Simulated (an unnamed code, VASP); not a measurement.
**Na: VASP beside the unnamed code**

```
Na
1.0
     3.76700    0.00000    0.00000
    -1.88350    3.26232    0.00000
     0.00000    0.00000    6.15400
Na
2
Direct
  0.33333 0.66667 0.20125
  0.66667 0.33333 0.75000
```

Alike in both runs: task single point; functional r2SCAN; k mesh 12 × 12 × 8; occupations gaussian, width 0.15 eV; no spin polarisation.

|  | VASP | unnamed code |
| --- | --- | --- |
| version | VASP 6.6.1 | unnamed code |
| potentials or method | VASP PAW PBE potentials, release 64 (Na_pv) | scalar-relativistic, plane waves, PAW |
| plane-wave cutoff (eV) | 520 | 500 |
| valence electrons in the cell | 14 | 18 |

```tsv
	VASP	unnamed code	unnamed code less VASP
gap on the k mesh at the Fermi level (eV)	none	none	-
pressure (GPa)	0.2	0.1	-0.03
rms of the force components (eV/Å)	0.148	0.138	-0.0104
```

VASP's potentials were made for PBE, not for r2SCAN. Atom by atom the forces differ by 0.010 eV/Å (rms over components). A gap of «none» marks a metal or a gap that the smearing closes. With one functional, cell and mesh, what is left measures potentials, basis and numerics. VASP's potentials hold 14 valence electrons a cell and the unnamed code's 18, so a difference there can come from the potentials and not from the codes.

How long it took:

- unnamed code: 14 s of wall time on 1 thread of an Arm Neoverse V1, started by `dft run input.yaml --threads 1 --pin off --max-ram 2560MiB --backend cpu --events-out ev --progress --plain --runs-dir out`.

Each time is that of a single run on a host shared with other jobs, which can slow it. A run may also have computed things that aren't shown. The unnamed code was a development build.
